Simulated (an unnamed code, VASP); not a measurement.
**W in VASP and in the unnamed code**

Contents of POSCAR:

```
W
1.0
    0.0000000000     -2.0300000000     -2.0300000000
    0.0000000000      2.0300000000     -2.0300000000
    4.0600000000      0.0000000000      0.0000000000
W
2
Direct
    0.5609574811      0.5000000000      0.5000000000
   -0.0609574811      0.0000000000      0.0000000000
```

INCAR.step1

```
PREC = Accurate
ENCUT = 550
ISMEAR = 0
SIGMA = 0.15
LREAL = False
LASPH = True
NELM = 120
NBANDS = 21
GGA = PE
ALGO = Normal
EDIFF = 1E-5
LWAVE = True
LCHARG = False
GGA_COMPAT = False
```

The input INCAR.step2:

```
PREC = Accurate
ENCUT = 550
EDIFF = 1E-6
ISMEAR = 0
SIGMA = 0.15
LREAL = False
LASPH = True
NELM = 120
ALGO = Normal
ISIF = 2
LWAVE = False
LCHARG = False
METAGGA = R2SCAN
LMIXTAU = True
NBANDS = 21
ISTART = 1
GGA_COMPAT = False
```

The input KPOINTS:

```
regular mesh
0
Gamma
  16 16 12
```

Input for the unnamed code:

```yaml
crystal:
  lattice:
    - [0.0, -2.03, -2.03]
    - [0.0, 2.03, -2.03]
    - [4.06, 0.0, 0.0]
  atoms:
    - { symbol: W, position: [0.5609574811, 0.5, 0.5] }
    - { symbol: W, position: [-0.0609574811, 0.0, 0.0] }
basis:
  ecutwfc: 500
kpoints:
  mp_grid: { grid: [16, 16, 12] }
hamiltonian:
  xc: r2scan
scf:
  occupations: { method: gaussian, width: 0.15 }
output:
  forces: true
  stress: true
  eigenvalues: true
```

Change from the starting cell: mode 4 (92.5 1/cm) frozen in, largest displacement +0.175 Å.

Alike in both runs: task single point; functional r2SCAN; k mesh 16 × 16 × 12; occupations gaussian, width 0.15 eV; no spin polarisation.

|  | VASP | unnamed code |
| --- | --- | --- |
| version | VASP 6.6.1 | unnamed code |
| potentials or method | VASP PAW PBE potentials, release 64 (W_sv) | scalar-relativistic, plane waves, PAW |
| plane-wave cutoff (eV) | 550 | 500 |
| valence electrons in the cell | 28 | 28 |

The unnamed code gave:

| Quantity | Value |
| --- | --- |
| gap on the k mesh at the Fermi level (eV) | none |
| pressure (GPa) | -3.0 |
| traceless stress, the component that is largest in VASP (GPa) | -11.77 |
| rms of the force components (eV/Å) | 0.421 |

Task: Estimate VASP's values.

Result: gap on the k mesh at the Fermi level (eV): none; pressure (GPa): -1.9; traceless stress, the component that is largest in VASP (GPa): -11.93; rms of the force components (eV/Å): 0.420.

VASP's potentials were made for PBE, not for r2SCAN. Atom by atom the forces differ by 0.001 eV/Å (rms over components). A gap of «none» marks a metal or a gap that the smearing closes. With one functional, cell and mesh, what is left measures potentials, basis and numerics.

Neither program's run includes spin-orbit coupling.

Run times:

- unnamed code: 25 s of wall time on 2 threads of an Arm Neoverse V1, started by `dft run input.yaml --threads 2 --pin off --max-ram 5120MiB --backend cpu --events-out ev --progress --plain --runs-dir out`.

Each run was timed once on a host shared with other jobs, which can slow it. A run may also have computed things that aren't shown. The unnamed code was a development build. These times show the scale of the cost.
